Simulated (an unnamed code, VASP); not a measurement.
**One calculation of Ru, two programs**

```
Ru
1.0
     2.70580    0.00000    0.00000
    -1.35290    2.34329    0.00000
     0.00000    0.00000    4.06780
Ru
2
Direct
  0.33333 0.66667 0.25000
  0.66667 0.33333 0.75000
```

Change from the starting cell: strain -0.0500 x Voigt [0, 0, 1, 0, 0, 0], atoms carried along.

Alike in both runs: task single point; functional PBEsol; k mesh 24 × 24 × 12; occupations gaussian, width 0.15 eV; no spin polarisation.

|  | VASP | unnamed code |
| --- | --- | --- |
| version | VASP 6.6.1 | unnamed code |
| potentials or method | VASP PAW PBE potentials, release 64 (Ru_pv) | scalar-relativistic, plane waves, PAW |
| plane-wave cutoff (eV) | 520 | 420 |
| valence electrons in the cell | 28 | 32 |

VASP gave:

```
gap on the k mesh at the Fermi level (eV)                     : none
pressure (GPa)                                                : 14.0
traceless stress, the component that is largest in VASP (GPa) : 17.75
```

Estimate the unnamed code's values.

gap on the k mesh at the Fermi level (eV): none; pressure (GPa): 14.0; traceless stress, the component that is largest in VASP (GPa): 17.70.

VASP's potentials were made for PBE, not for PBEsol. A gap of «none» marks a metal or a gap that the smearing closes. VASP's potentials hold 28 valence electrons a cell and the unnamed code's 32, so a difference there can come from the potentials and not from the codes.

Cost of the runs:

- unnamed code: 19 s of wall time on 1 thread of an Intel Xeon at 2.5 GHz (Skylake/Cascade Lake), started by `dft run input.yaml --threads 1 --pin off --max-ram 2560MiB --backend cpu --events-out ev --progress --plain --runs-dir out`.

Each run was timed once on a shared host, so it is rough. A run may also have computed things that aren't shown. The unnamed code was a development build.
